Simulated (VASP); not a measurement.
# NbP (Fm-3m) in VASP: single point with r2SCAN

Aim: the single point of NbP with r2SCAN.

Everything below comes from runs of VASP 6.6.1. Logs are shortened: lines on timing, memory, paths and dates and some standing lists are left out, and cuts for length are marked.

**1. The cell of the first run**

It takes space group Fm-3m (No. 225, cubic). The conventional cell has a = 5.168 Å, b = 5.168 Å, c = 5.168 Å, α = 90.00°, β = 90.00°, γ = 90.00°. Within 3.4 Å of Nb (site symmetry m-3m) lie 6 P at 2.58 Å. Within 3.4 Å of P (site symmetry m-3m) lie 6 Nb at 2.58 Å.

**2. Single point, r2SCAN, collinear spin**

POSCAR

```
NbP
1.0
    2.5842003300      2.5842003300      0.0000000000
   -2.5842003300      2.5842003300      0.0000000000
    0.0000000000      0.0000000000      5.1684006700
Nb P
2 2
Direct
    0.0000000000      0.0000000000      0.0000000000
    0.5000000000      0.5000000000      0.5000000000
    0.0000000000      0.0000000000      0.5000000000
    0.5000000000      0.5000000000      0.0000000000
```

INCAR.step1

```
SYSTEM = NbP
  ALGO = Normal
  EDIFF = 1E-5
  ENCUT = 550
  GGA = PE
  GGA_COMPAT = .FALSE.
  ISMEAR = 0
  ISPIN = 2
  LASPH = .TRUE.
  LCHARG = .FALSE.
  LMAXMIX = 4
  LREAL = .FALSE.
  LWAVE = .TRUE.
  MAGMOM = 2 2 0 0
  NBANDS = 30
  NELM = 200
  PREC = Accurate
  SIGMA = 0.0386
```

INCAR.step2

```
SYSTEM = NbP
  ALGO = Normal
  EDIFF = 1E-6
  ENCUT = 550
  GGA_COMPAT = .FALSE.
  ISIF = 2
  ISMEAR = 0
  ISPIN = 2
  ISTART = 1
  LASPH = .TRUE.
  LCHARG = .FALSE.
  LMAXMIX = 4
  LMIXTAU = .TRUE.
  LORBIT = 11
  LREAL = .FALSE.
  LWAVE = .FALSE.
  MAGMOM = 2 2 0 0
  METAGGA = R2SCAN
  NBANDS = 30
  NELM = 200
  PREC = Accurate
  SIGMA = 0.0386
```

KPOINTS

```
k-points
0
G
  7 7 5
  0 0 0
```

Potentials or basis: VASP PAW PBE potentials, release 64 (Nb_sv, P).

Started as:

```console
$ cat potpaw_PBE.64/Nb_sv/POTCAR potpaw_PBE.64/P/POTCAR > POTCAR
$ cp INCAR.step1 INCAR
$ mpirun -np 1 vasp_std > vasp.out
$ cp INCAR.step2 INCAR
$ mpirun -np 1 vasp_std > vasp.out
```

OUTCAR:

```text
SYSTEM = NbP
   EDIFF = 1E-6
   ENCUT = 550
   ISIF = 2
   ISMEAR = 0
   ISPIN = 2
   ISTART = 1
   LASPH = .TRUE.
   LORBIT = 11
   LREAL = .FALSE.
   METAGGA = R2SCAN
   NELM = 200
   PREC = Accurate

 ion  position               nearest neighbor table
   1  0.000  0.000  0.000-   4 2.58   4 2.58   4 2.58   4 2.58   3 2.58   3 2.58
   2  0.500  0.500  0.500-   3 2.58   3 2.58   3 2.58   3 2.58   4 2.58   4 2.58
   3  0.000  0.000  0.500-   2 2.58   2 2.58   2 2.58   2 2.58   1 2.58   1 2.58
   4  0.500  0.500  0.000-   1 2.58   1 2.58   1 2.58   1 2.58   2 2.58   2 2.58

  LATTYP: Found a simple tetragonal cell.
 ALAT       =     3.6546111546
 C/A-ratio  =     1.4142135651

  Lattice vectors:

 A1 = (   2.5842003300,   2.5842003300,   0.0000000000)
 A2 = (  -2.5842003300,   2.5842003300,   0.0000000000)
 A3 = (   0.0000000000,   0.0000000000,   5.1684006700)

Analysis of symmetry for initial positions (statically):
=====================================================================
 Subroutine PRICEL returns following result:

  LATTYP: Found a face centered cubic cell.
 ALAT       =     5.1684006650
[... 12 lines left out ...]
 Subroutine GETGRP returns: Found 16 space group operations
 (whereof 16 operations were pure point group operations)
 out of a pool of 16 trial point group operations.

The static configuration has the point symmetry D_4h.

Analysis of symmetry for dynamics (positions and initial velocities):
=====================================================================
 Subroutine PRICEL returns following result:

  LATTYP: Found a face centered cubic cell.
 ALAT       =     5.1684006650
[... 12 lines left out ...]
 Subroutine GETGRP returns: Found 16 space group operations
 (whereof 16 operations were pure point group operations)
 out of a pool of 16 trial point group operations.

The dynamic configuration has the point symmetry D_4h.

Analysis of structural, dynamic, and magnetic symmetry:
=====================================================================
 Subroutine PRICEL returns following result:

  LATTYP: Found a face centered cubic cell.
 ALAT       =     5.1684006650
[... 12 lines left out ...]
 Subroutine GETGRP returns: Found 16 space group operations
 (whereof 16 operations were pure point group operations)
 out of a pool of 16 trial point group operations.

The overall configuration has the point symmetry D_4h.

 Subroutine INISYM returns: Found 16 space group operations
 (whereof 16 operations are pure point group operations),
 and found     2 'primitive' translations

----------------------------------------------------------------------------------------

                                     Primitive cell

  volume of cell :      34.5151

  direct lattice vectors                    reciprocal lattice vectors
     0.000000000 -2.584200330 -2.584200335    -0.193483452 -0.193483452 -0.193483451
     2.584200330  0.000000000 -2.584200335     0.193483452  0.193483452 -0.193483451
     2.584200330 -2.584200330  0.000000000     0.193483452 -0.193483452  0.193483451

  length of vectors
     3.654611158  3.654611158  3.654611155     0.335123169  0.335123169  0.335123169

  position of ions in fractional coordinates (direct lattice)
     0.000000000  0.000000000  0.000000000
     0.500000000  0.500000000  0.500000000

  ion indices of the primitive-cell ions
   primitive index   ion index
                 1           1
                 2           3

----------------------------------------------------------------------------------------

 KPOINTS: k-points

Automatic generation of k-mesh.
 Grid dimensions read from file:
 generate k-points for:    7    7    5

 Generating k-lattice:

  Cartesian coordinates                     Fractional coordinates (reciprocal lattice)
     0.027640493  0.027640493  0.000000000     0.142857143  0.000000000  0.000000000
    -0.027640493  0.027640493  0.000000000     0.000000000  0.142857143  0.000000000
     0.000000000  0.000000000  0.038696690     0.000000000  0.000000000  0.200000000

  Length of vectors
     0.039089560  0.039089560  0.038696690

  Shift w.r.t. Gamma in fractional coordinates (k-lattice)
     0.000000000  0.000000000  0.000000000

 Subroutine IBZKPT returns following result:
 ===========================================

 Found     30 irreducible k-points:

 Following reciprocal coordinates:
            Coordinates               Weight
  0.000000  0.000000  0.000000      1.000000
  0.142857  0.000000  0.000000      4.000000
  0.285714  0.000000  0.000000      4.000000
  0.428571  0.000000  0.000000      4.000000
  0.142857  0.142857  0.000000      4.000000
  0.285714  0.142857  0.000000      8.000000
[... 16 lines left out ...]
  0.285714  0.000000  0.400000      8.000000
  0.428571  0.000000  0.400000      8.000000
 [... further k-points ...]
   k-points           NKPTS =     30   k-points in BZ     NKDIM =     30   number of bands    NBANDS=     30
   number of dos      NEDOS =    301   number of ions     NIONS =      4
   total plane-waves  NPLWV =  31360
   dimension x,y,z NGX =    28 NGY =   28 NGZ =   40
   dimension x,y,z NGXF=    56 NGYF=   56 NGZF=   80
   ions per type =               2   2
   NGX,Y,Z   is equivalent  to a cutoff of  12.74, 12.74, 12.87 a.u.
   NGXF,Y,Z  is equivalent  to a cutoff of  25.47, 25.47, 25.73 a.u.
 SYSTEM =  NbP
   PREC   = accura    normal or accurate (medium, high low for compatibility)
   ISTART =      1    job   : 0-new  1-cont  2-samecut
   ICHARG =      0    charge: 1-file 2-atom 10-const
   ISPIN  =      2    spin polarized calculation?
   LNONCOLLINEAR =      F non collinear calculations
   LSORBIT =      F    spin-orbit coupling
   LASPH  =      T    aspherical Exc in radial PAW
   ENCUT  =  550.0 eV  40.42 Ry    6.36 a.u.   6.99  6.99  9.88*2*pi/ulx,y,z
   NELM   =    200;   NELMIN=  2; NELMDL=  0     # of ELM steps
   EDIFF  = 0.1E-05   stopping-criterion for ELM
   LREAL  =      F    real-space projection
   EDIFFG = 0.1E-04   stopping-criterion for IOM
   NSW    =      0    number of steps for IOM
   IBRION =     -1    ionic relax: 0-MD 1-quasi-New 2-CG
   NFREE  =      0    steps in history (QN), initial steepest desc. (CG)
   ISIF   =      2    stress and relaxation
   ISYM   =      2    0-nonsym 1-usesym 2-fastsym
   POTIM  = 0.5000    time-step for ionic-motion
   TEBEG  =    0.0;   TEEND  =   0.0 temperature during run
   PSTRESS=    0.0 pullay stress
   NELECT =      36.0000    total number of electrons
   NUPDOWN=      -1.0000    fix difference up-down
   EMIN   =  10.00;   EMAX   =-10.00  energy-range for DOS
   EFERMI =   0.00;   METHOD = LEGACY
   ISMEAR =     0;   SIGMA  =   0.04  broadening in eV -4-tet -1-fermi 0-gaus
   EFERMI_NEDOS =   21; number of points for ismear=-14 and -15
   IALGO  =     38    algorithm
   IMIX   =      4    mixing-type and parameters
     AMIX     =   0.40;   BMIX     =  1.00
     AMIX_MAG =   1.60;   BMIX_MAG =  1.00
  volume/ion in A,a.u.               =      17.26       116.46
  Fermi-wavevector in a.u.,A,eV,Ry     =   1.317739  2.490166 23.625657  1.736437
  Thomas-Fermi vector in A             =   2.447759
   LORBIT       =     11    0 simple, 1 ext, 2 COOP (PROOUT), +10 PAW based schemes
   METAGGA = R2SCAN    functional components
   LHFCALC =     F    Hartree Fock is set to
   AEXX    =    0.0000 exact exchange contribution
   IVDW    =     0    specifies the selected vdW correction
   LEPSILON=     F    determine dielectric tensor
   LRPA    =     F    only Hartree local field effects (RPA)
 spin polarized calculation
 Gauss-broadening in eV      SIGMA  =   0.04
  energy-cutoff  :      550.00
  volume of cell :       69.03
 maximum number of plane-waves:      2036
 NGX is ok and might be reduce to    28

 number of electron      36.0000007 magnetization       0.3328815

 Free energy of the ion-electron system (eV)
  ---------------------------------------------------
  ext. energy  EPLUGINS =         0.00000000
  ---------------------------------------------------
  free energy    TOTEN  =       -70.28780427 eV

  energy without entropy =      -70.28516334  energy(sigma->0) =      -70.28648381

 E-fermi :  10.5125     XC(G=0): -12.3679

 val. band max:       10.5009844039   @ k =   0.1429   0.0000   0.0000
 cond. band min:      10.5222514439   @ k =   0.2857   0.2857   0.0000
 fundamental gap:      0.0212670400
 Fermi energy:        10.5124629645

 spin component 1

 k-point     1 :       0.0000    0.0000    0.0000
  band No.  band energies     occupation
      1     -47.2386      1.00000
      2     -47.2155      1.00000
      3     -22.7539      1.00000
      4     -22.5925      1.00000
      5     -22.5925      1.00000
      6     -22.5674      1.00000
[... 781 lines left out ...]
     29      17.9141      0.00000
     30      18.1162      0.00000

 [... further k-points ...]

 spin component 2

 k-point     1 :       0.0000    0.0000    0.0000
  band No.  band energies     occupation
      1     -47.1425      1.00000
      2     -47.1195      1.00000
      3     -22.6147      1.00000
      4     -22.4924      1.00000
      5     -22.4924      1.00000
      6     -22.4291      1.00000
[... 781 lines left out ...]
     29      17.9945      0.00000
     30      18.1533      0.00000

 [... further k-points ...]

------------------------ aborting loop because EDIFF is reached ----------------------------------------

  FORCE on cell =-STRESS in cart. coord.  units (eV):
  Direction    XX          YY          ZZ          XY          YZ          ZX
  --------------------------------------------------------------------------------------
  -------------------------------------------------------------------------------------
  Total       -4.2440318     -4.2440318     -3.7759290      0.0000000      0.0000000      0.0000000
  in kB      -98.5032796    -98.5032796    -87.6386896      0.0000000      0.0000000      0.0000000
  external PRESSURE =     -94.8817496 kB  Pullay stress =       0.0000000 kB

 VOLUME and BASIS-vectors are now :
 -----------------------------------------------------------------------------
  energy-cutoff  :      550.00
  volume of cell :       69.03
      direct lattice vectors                 reciprocal lattice vectors
     2.584200330  2.584200330  0.000000000     0.193483452  0.193483452  0.000000000
    -2.584200330  2.584200330  0.000000000    -0.193483452  0.193483452  0.000000000
     0.000000000  0.000000000  5.168400670     0.000000000  0.000000000  0.193483451

 POSITION                                       TOTAL-FORCE (eV/Angst)
 -----------------------------------------------------------------------------------
      0.00000      0.00000      0.00000        -0.000000      0.000000      0.000000
      0.00000      2.58420      2.58420         0.000000     -0.000000     -0.000000
      0.00000      0.00000      2.58420        -0.000000      0.000000      0.000000
      0.00000      2.58420      0.00000        -0.000000      0.000000     -0.000000
 -----------------------------------------------------------------------------------
    total drift:                               -0.000000      0.000000      0.000000

  FREE ENERGIE OF THE ION-ELECTRON SYSTEM (eV)
  ---------------------------------------------------
  free  energy   TOTEN  =       -70.2878042748 eV

  energy  without entropy=      -70.2851633354  energy(sigma->0) =      -70.28648381

 total charge

# of ion       s       p       d       tot
------------------------------------------
    1        2.130   5.994   2.435  10.559
    2        2.130   5.994   2.435  10.559
    3        1.009   1.551   0.000   2.560
    4        1.009   1.551   0.000   2.560
--------------------------------------------------
tot          6.279  15.089   4.869  26.237

 magnetization (x)

# of ion       s       p       d       tot
------------------------------------------
    1        0.003   0.001   0.109   0.112
    2        0.003   0.001   0.109   0.112
    3        0.001   0.005   0.000   0.006
    4        0.001   0.005   0.000   0.006
--------------------------------------------------
tot          0.008   0.011   0.217   0.237
```

Run time: 5 min. Hardware: 1 thread of Oxide Virtual Turin-like, shared host; peak memory 0.23 GiB.

Results:

| Quantity | Value |
| --- | --- |
| Free energy | -70.2878 eV |
| Pressure | -9.5 GPa |
| Net moment | 0.33 μB per cell |
| Site moments | Nb +0.11; P +0.01 μB |
| Valence electrons inside the program's atomic spheres | Nb 10.56; P 2.56 |

Stress tensor (GPa, compression positive):
```
-9.85  0.00  0.00
 0.00 -9.85  0.00
 0.00  0.00 -8.76
```

Caveat: the cell stands under tension; a moment this small can come from the mesh or the smearing; the PAW data sets were made with another functional, which shifts forces and pressure a little.
